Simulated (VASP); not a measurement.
# K2NaLaN2 (P4/mmm) in VASP: notebook

The runs below take K2NaLaN2 through single point, with PBE.

Everything below comes from runs of VASP 6.6.1. Logs are shortened: lines on timing, memory, paths and dates and some standing lists are left out, and cuts for length are marked.

**1. The cell of the first run**

It takes space group P4/mmm (No. 123, tetragonal). Conventional cell: a = 4.799 Å, b = 4.799 Å, c = 6.012 Å, α = 90.00°, β = 90.00°, γ = 90.00°. Within 3.8 Å of K (site symmetry 4mm) lie 2 K at 2.76 to 3.25 Å and 4 N at 2.77 Å and 4 Na at 3.66 Å and 4 La at 3.76 Å. Na (site symmetry 4/mmm) has 4 N at 2.40 Å and 2 La at 3.01 Å within 3.2 Å. Within 4.0 Å of La (site symmetry 4/mmm) lie 2 Na at 3.01 Å and 8 K at 3.76 Å and 8 N at 3.85 Å. N (site symmetry mmm) has 2 Na at 2.40 Å and 4 K at 2.77 Å within 3.2 Å.

The cell was generated, and may not be a known phase.

**2. Single point, PBE**

INCAR reads:

```
PREC     = Accurate       # precision mode
ENCUT    = 600            # plane-wave cutoff, eV
EDIFF    = 1E-6           # SCF threshold, eV
ISMEAR   = 0              # smearing method
SIGMA    = 0.15           # smearing width, eV
LREAL    = False          # projectors in reciprocal space
LASPH    = True           # aspherical terms in the spheres
NELM     = 200            # most SCF steps
ALGO     = Normal         # electronic algorithm
ISIF     = 2              # what is computed and relaxed
LWAVE    = False          # write WAVECAR
LCHARG   = False          # write CHGCAR
GGA      = PE             # functional
NBANDS   = 32             # bands
GGA_COMPAT= False        
LMAXMIX  = 6              # l up to which the mixer works
```

KPOINTS reads:

```
Automatic mesh
0
Gamma
  3 3 2
```

POSCAR reads:

```
K2NaLaN2
1.0
    4.7989055796      0.0000000000      0.0000000000
    0.0000000000      4.7989055796      0.0000000000
    0.0000000000      0.0000000000      6.0124526191
K Na La N
2 1 1 2
Direct
    0.5000000000      0.5000000000      0.2294058071
    0.5000000000      0.5000000000      0.7705941929
    0.0000000000      0.0000000000      0.0000000000
    0.0000000000      0.0000000000      0.5000000000
    0.0000000000      0.5000000000      0.0000000000
    0.5000000000      0.0000000000      0.0000000000
```

Potentials or basis: VASP PAW PBE potentials, release 64 (K_sv, Na_pv, La, N).

Started as:

```bash
$ cat potpaw_PBE.64/K_sv/POTCAR potpaw_PBE.64/Na_pv/POTCAR potpaw_PBE.64/La/POTCAR potpaw_PBE.64/N/POTCAR > POTCAR
$ mpirun -np 1 vasp_std > vasp.out
```

OUTCAR:

```text
PREC = Accurate
   ENCUT = 600
   EDIFF = 1E-6
   ISMEAR = 0
   LREAL = False
   LASPH = True
   NELM = 200
   ISIF = 2
   GGA = PE

 ion  position               nearest neighbor table
   1  0.500  0.500  0.229-   2 2.76   5 2.77   6 2.77   6 2.77   5 2.77   2 3.25
   2  0.500  0.500  0.771-   1 2.76   5 2.77   6 2.77   6 2.77   5 2.77   1 3.25
   3  0.000  0.000  0.000-   4 3.01   4 3.01
   4  0.000  0.000  0.500-   3 3.01   3 3.01
   5  0.000  0.500  0.000-   1 2.77   2 2.77   1 2.77   2 2.77
   6  0.500  0.000  0.000-   1 2.77   2 2.77   1 2.77   2 2.77

  LATTYP: Found a simple tetragonal cell.
 ALAT       =     4.7989055796
 C/A-ratio  =     1.2528799576

  Lattice vectors:

 A1 = (   4.7989055796,   0.0000000000,   0.0000000000)
 A2 = (   0.0000000000,   4.7989055796,   0.0000000000)
 A3 = (   0.0000000000,   0.0000000000,   6.0124526191)

Analysis of symmetry for initial positions (statically):
=====================================================================
 Subroutine PRICEL returns:
 Original cell was already a primitive cell.

 Routine SETGRP: Setting up the symmetry group for a
 simple tetragonal supercell.

 Subroutine GETGRP returns: Found 16 space group operations
 (whereof 16 operations were pure point group operations)
 out of a pool of 16 trial point group operations.

The static configuration has the point symmetry D_4h.

Analysis of symmetry for dynamics (positions and initial velocities):
=====================================================================
 Subroutine PRICEL returns:
 Original cell was already a primitive cell.

 Routine SETGRP: Setting up the symmetry group for a
 simple tetragonal supercell.

 Subroutine GETGRP returns: Found 16 space group operations
 (whereof 16 operations were pure point group operations)
 out of a pool of 16 trial point group operations.

The dynamic configuration has the point symmetry D_4h.

 Subroutine INISYM returns: Found 16 space group operations
 (whereof 16 operations are pure point group operations),
 and found     1 'primitive' translations

----------------------------------------------------------------------------------------

                                     Primitive cell

  volume of cell :     138.4637

  direct lattice vectors                    reciprocal lattice vectors
     4.798905580  0.000000000  0.000000000     0.208380845  0.000000000  0.000000000
     0.000000000  4.798905580  0.000000000     0.000000000  0.208380845  0.000000000
     0.000000000  0.000000000  6.012452619     0.000000000  0.000000000  0.166321477

  length of vectors
     4.798905580  4.798905580  6.012452619     0.208380845  0.208380845  0.166321477

  position of ions in fractional coordinates (direct lattice)
     0.500000000  0.500000000  0.229405807
     0.500000000  0.500000000  0.770594193
     0.000000000  0.000000000  0.000000000
     0.000000000  0.000000000  0.500000000
     0.000000000  0.500000000  0.000000000
     0.500000000  0.000000000  0.000000000

  ion indices of the primitive-cell ions
   primitive index   ion index
                 1           1
                 2           2
                 3           3
                 4           4
                 5           5
                 6           6

----------------------------------------------------------------------------------------

 KPOINTS: Automatic mesh

Automatic generation of k-mesh.
 Grid dimensions read from file:
 generate k-points for:    3    3    2

 Generating k-lattice:

  Cartesian coordinates                     Fractional coordinates (reciprocal lattice)
     0.069460282  0.000000000  0.000000000     0.333333333  0.000000000  0.000000000
     0.000000000  0.069460282  0.000000000     0.000000000  0.333333333  0.000000000
     0.000000000  0.000000000  0.083160738     0.000000000  0.000000000  0.500000000

  Length of vectors
     0.069460282  0.069460282  0.083160738

  Shift w.r.t. Gamma in fractional coordinates (k-lattice)
     0.000000000  0.000000000  0.000000000

 Subroutine IBZKPT returns following result:
 ===========================================

 Found      6 irreducible k-points:

 Following reciprocal coordinates:
            Coordinates               Weight
  0.000000  0.000000  0.000000      1.000000
  0.333333  0.000000  0.000000      4.000000
  0.333333  0.333333  0.000000      4.000000
  0.000000  0.000000  0.500000      1.000000
  0.333333  0.000000  0.500000      4.000000
  0.333333  0.333333  0.500000      4.000000
   k-points           NKPTS =      6   k-points in BZ     NKDIM =      6   number of bands    NBANDS=     32
   number of dos      NEDOS =    301   number of ions     NIONS =      6
   total plane-waves  NPLWV =  76800
   dimension x,y,z NGX =    40 NGY =   40 NGZ =   48
   dimension x,y,z NGXF=    80 NGYF=   80 NGZF=   96
   ions per type =               2   1   1   2
   NGX,Y,Z   is equivalent  to a cutoff of  13.86, 13.86, 13.27 a.u.
   NGXF,Y,Z  is equivalent  to a cutoff of  27.71, 27.71, 26.54 a.u.
 SYSTEM =  unknown system
   PREC   = accura    normal or accurate (medium, high low for compatibility)
   ISTART =      0    job   : 0-new  1-cont  2-samecut
   ICHARG =      2    charge: 1-file 2-atom 10-const
   ISPIN  =      1    spin polarized calculation?
   LNONCOLLINEAR =      F non collinear calculations
   LSORBIT =      F    spin-orbit coupling
   LASPH  =      T    aspherical Exc in radial PAW
   ENCUT  =  600.0 eV  44.10 Ry    6.64 a.u.   9.58  9.58 12.01*2*pi/ulx,y,z
   NELM   =    200;   NELMIN=  2; NELMDL= -5     # of ELM steps
   EDIFF  = 0.1E-05   stopping-criterion for ELM
   LREAL  =      F    real-space projection
   EDIFFG = 0.1E-04   stopping-criterion for IOM
   NSW    =      0    number of steps for IOM
   IBRION =     -1    ionic relax: 0-MD 1-quasi-New 2-CG
   NFREE  =      0    steps in history (QN), initial steepest desc. (CG)
   ISIF   =      2    stress and relaxation
   ISYM   =      2    0-nonsym 1-usesym 2-fastsym
   POTIM  = 0.5000    time-step for ionic-motion
   TEBEG  =    0.0;   TEEND  =   0.0 temperature during run
   PSTRESS=    0.0 pullay stress
   NELECT =      46.0000    total number of electrons
   NUPDOWN=      -1.0000    fix difference up-down
   EMIN   =  10.00;   EMAX   =-10.00  energy-range for DOS
   EFERMI =   0.00;   METHOD = LEGACY
   ISMEAR =     0;   SIGMA  =   0.15  broadening in eV -4-tet -1-fermi 0-gaus
   EFERMI_NEDOS =   21; number of points for ismear=-14 and -15
   IALGO  =     38    algorithm
   IMIX   =      4    mixing-type and parameters
     AMIX     =   0.40;   BMIX     =  1.00
     AMIX_MAG =   1.60;   BMIX_MAG =  1.00
  volume/ion in A,a.u.               =      23.08       155.73
  Fermi-wavevector in a.u.,A,eV,Ry     =   1.133832  2.142632 17.491313  1.285575
  Thomas-Fermi vector in A             =   2.270535
   LORBIT       =      0    0 simple, 1 ext, 2 COOP (PROOUT), +10 PAW based schemes
   GGA     = PE    functional components
   LHFCALC =     F    Hartree Fock is set to
   AEXX    =    0.0000 exact exchange contribution
   IVDW    =     0    specifies the selected vdW correction
   LEPSILON=     F    determine dielectric tensor
   LRPA    =     F    only Hartree local field effects (RPA)
 non-spin polarized calculation
 Gauss-broadening in eV      SIGMA  =   0.15
  energy-cutoff  :      600.00
  volume of cell :      138.46
 maximum number of plane-waves:      4653
 NGX is ok and might be reduce to    40
   NGX = 19   NGY = 19   NGZ = 25

 number of electron      45.9999999 magnetization

 Free energy of the ion-electron system (eV)
  ---------------------------------------------------
  ext. energy  EPLUGINS =         0.00000000
  ---------------------------------------------------
  free energy    TOTEN  =       -18.14781720 eV

  energy without entropy =      -18.08325238  energy(sigma->0) =      -18.11553479

 E-fermi :   3.1698     XC(G=0):  -8.8789

 val. band max:        3.1234909915   @ k =   0.3333   0.0000   0.5000
 cond. band min:       3.2513465456   @ k =   0.3333   0.3333   0.5000
 fundamental gap:      0.1278555541
 Fermi energy:         3.1698334610

 k-point     1 :       0.0000    0.0000    0.0000
  band No.  band energies     occupation
      1     -31.2206      2.00000
      2     -26.9790      2.00000
      3     -26.6877      2.00000
      4     -19.8622      2.00000
      5     -19.4873      2.00000
      6     -19.4873      2.00000
[... 24 lines left out ...]
     31       3.7768      0.00000
     32       3.7768      0.00000

 k-point     2 :       0.3333    0.0000    0.0000
  band No.  band energies     occupation
      1     -31.2185      2.00000
      2     -26.9783      2.00000
      3     -26.6866      2.00000
      4     -19.8621      2.00000
      5     -19.4929      2.00000
      6     -19.4870      2.00000
[... 24 lines left out ...]
     31       3.8349      0.00000
     32       3.8809      0.00000

 k-point     3 :       0.3333    0.3333    0.0000
  band No.  band energies     occupation
      1     -31.2166      2.00000
      2     -26.9767      2.00000
      3     -26.6856      2.00000
      4     -19.8619      2.00000
      5     -19.4932      2.00000
      6     -19.4929      2.00000
[... 24 lines left out ...]
     31       3.7365      0.00000
     32       3.9245      0.00000

 k-point     4 :       0.0000    0.0000    0.5000
  band No.  band energies     occupation
      1     -31.2215      2.00000
      2     -26.9190      2.00000
      3     -26.7525      2.00000
      4     -19.8386      2.00000
      5     -19.4870      2.00000
      6     -19.4870      2.00000
[... 24 lines left out ...]
     31       3.6991      0.00000
     32       3.9989      0.00000

 k-point     5 :       0.3333    0.0000    0.5000
  band No.  band energies     occupation
      1     -31.2194      2.00000
      2     -26.9173      2.00000
      3     -26.7523      2.00000
      4     -19.8385      2.00000
      5     -19.4926      2.00000
      6     -19.4867      2.00000
[... 24 lines left out ...]
     31       3.6987      0.00000
     32       3.9075      0.00000

 k-point     6 :       0.3333    0.3333    0.5000
  band No.  band energies     occupation
      1     -31.2175      2.00000
      2     -26.9157      2.00000
      3     -26.7513      2.00000
      4     -19.8384      2.00000
      5     -19.4928      2.00000
      6     -19.4926      2.00000
[... 24 lines left out ...]
     31       3.7265      0.00000
     32       4.0034      0.00000

------------------------ aborting loop because EDIFF is reached ----------------------------------------

  FORCE on cell =-STRESS in cart. coord.  units (eV):
  Direction    XX          YY          ZZ          XY          YZ          ZX
  --------------------------------------------------------------------------------------
  -------------------------------------------------------------------------------------
  Total        0.2536899      0.2536899      0.1581446      0.0000000     -0.0000000      0.0000000
  in kB        2.9354703      2.9354703      1.8299058      0.0000000     -0.0000000      0.0000000
  external PRESSURE =       2.5669488 kB  Pullay stress =       0.0000000 kB

 VOLUME and BASIS-vectors are now :
 -----------------------------------------------------------------------------
  energy-cutoff  :      600.00
  volume of cell :      138.46
      direct lattice vectors                 reciprocal lattice vectors
     4.798905580  0.000000000  0.000000000     0.208380845  0.000000000  0.000000000
     0.000000000  4.798905580  0.000000000     0.000000000  0.208380845  0.000000000
     0.000000000  0.000000000  6.012452619     0.000000000  0.000000000  0.166321477

 POSITION                                       TOTAL-FORCE (eV/Angst)
 -----------------------------------------------------------------------------------
      2.39945      2.39945      1.37929         0.000000      0.000000      0.019340
      2.39945      2.39945      4.63316         0.000000     -0.000000     -0.019340
      0.00000      0.00000      0.00000         0.000000      0.000000     -0.000000
      0.00000      0.00000      3.00623         0.000000      0.000000     -0.000000
      0.00000      2.39945      0.00000         0.000000      0.000000     -0.000000
      2.39945      0.00000      0.00000         0.000000      0.000000     -0.000000
 -----------------------------------------------------------------------------------
    total drift:                                0.000000      0.000000     -0.000000

  FREE ENERGIE OF THE ION-ELECTRON SYSTEM (eV)
  ---------------------------------------------------
  free  energy   TOTEN  =       -18.1478172016 eV

  energy  without entropy=      -18.0832523788  energy(sigma->0) =      -18.11553479
```

Run time: 87 s. Hardware: 1 thread of Intel Xeon (Emerald Rapids), shared host; peak memory 0.29 GiB.

What came out:

- Free energy: -18.1478 eV
- Pressure: 0.3 GPa
- Largest force: 0.019 eV/Å
- Band gap on the k mesh: zero (bands 23 and 24 overlap by 0.45 eV)

Forces in eV/Å, atoms in the order of the input:
```
K    0.000  0.000  0.019
K    0.000  0.000 -0.019
Na   0.000  0.000  0.000
La   0.000  0.000  0.000
N    0.000  0.000  0.000
N    0.000  0.000  0.000
```

Stress tensor (GPa, compression positive):
```
0.29 0.00 0.00
0.00 0.29 0.00
0.00 0.00 0.18
```

Levels at points of the mesh, in eV from the Fermi level:
```tsv
k point	band 19	band 20	band 21	band 22	band 23	band 24	band 25	band 26
(0.00, 0.00, 0.00)	-1.45	-1.23	-1.23	-0.76	-0.52	0.17	0.17	0.44
(0.00, 0.00, 0.50)	-1.57	-1.32	-1.32	-0.27	0.11	0.11	0.43	0.43
```

Caveat: the k points lie up to 0.52 Å⁻¹ apart; semilocal functionals underestimate gaps, and a narrow one can read as zero; spin-orbit coupling is left out, which moves the levels of the heavy elements.

**3. Single point, PBE**

This run uses another cell than the first one, of 30.90 Å³/atom.

INCAR reads:

```
SYSTEM = K2NaLaN2
ALGO = Normal
EDIFF = 1E-6
ENCUT = 600
GGA = PE
GGA_COMPAT = .FALSE.
ISIF = 2
ISMEAR = 0
LASPH = .TRUE.
LCHARG = .FALSE.
LMAXMIX = 6
LREAL = .FALSE.
LWAVE = .FALSE.
NBANDS = 32
NELM = 200
PREC = Accurate
SIGMA = 0.15
```

KPOINTS reads:

```
k-points
0
G
  3 3 2
  0 0 0
```

POSCAR reads:

```
K2NaLaN2
1.0
    4.6195406661      0.0000000000      0.0000000000
    0.0000000000      4.6195406661      0.0000000000
    0.0000000000      0.0000000000      8.6867604198
K Na La N
2 1 1 2
Direct
    0.5000000000      0.5000000000      0.1996340126
    0.5000000000      0.5000000000      0.8003659874
    0.0000000000      0.0000000000      0.5000000000
    0.0000000000      0.0000000000      0.0000000000
    0.0000000000      0.5000000000      0.0000000000
    0.5000000000      0.0000000000      0.0000000000
```

Potentials or basis: VASP PAW PBE potentials, release 64 (K_sv, Na_pv, La, N).

Started as:

```bash
$ cat potpaw_PBE.64/K_sv/POTCAR potpaw_PBE.64/Na_pv/POTCAR potpaw_PBE.64/La/POTCAR potpaw_PBE.64/N/POTCAR > POTCAR
$ mpirun -np 1 vasp_std > vasp.out
```

Wall time 83 s (1 thread of Intel Xeon 8481C, shared host); peak memory 0.36 GiB.

It converged, with:

```
Free energy            : -25.1733 eV
Pressure               : 0.2 GPa
Largest force          : 0.006 eV/Å
Band gap on the k mesh : zero (bands 23 and 24 overlap by 0.57 eV)
```

Forces in eV/Å, atoms in the order of the input:
```
K    0.000  0.000 -0.006
K    0.000  0.000  0.006
Na   0.000  0.000  0.000
La   0.000  0.000  0.000
N    0.000  0.000  0.000
N    0.000  0.000  0.000
```

Stress tensor (GPa, compression positive):
```
0.00 0.00 0.00
0.00 0.00 0.00
0.00 0.00 0.48
```

Levels at points of the mesh, in eV from the Fermi level:
```csv
k point,band 19,band 20,band 21,band 22,band 23,band 24,band 25,band 26,band 27,band 28
"(0.00, 0.00, 0.00)",-1.46,-1.09,-0.85,-0.85,0.54,0.54,1.52,1.86,3.30,3.30
"(0.00, 0.00, 0.50)",-1.09,-0.85,-0.85,-0.67,-0.05,0.54,0.54,3.25,3.25,3.49
```

Caveat: the k points lie up to 0.45 Å⁻¹ apart, too coarse for converged energies and pressures of a metal; spin-orbit coupling is left out, which moves the levels of the heavy elements.

The gap in the log of VASP goes by the Fermi energy; the results here count the filled bands.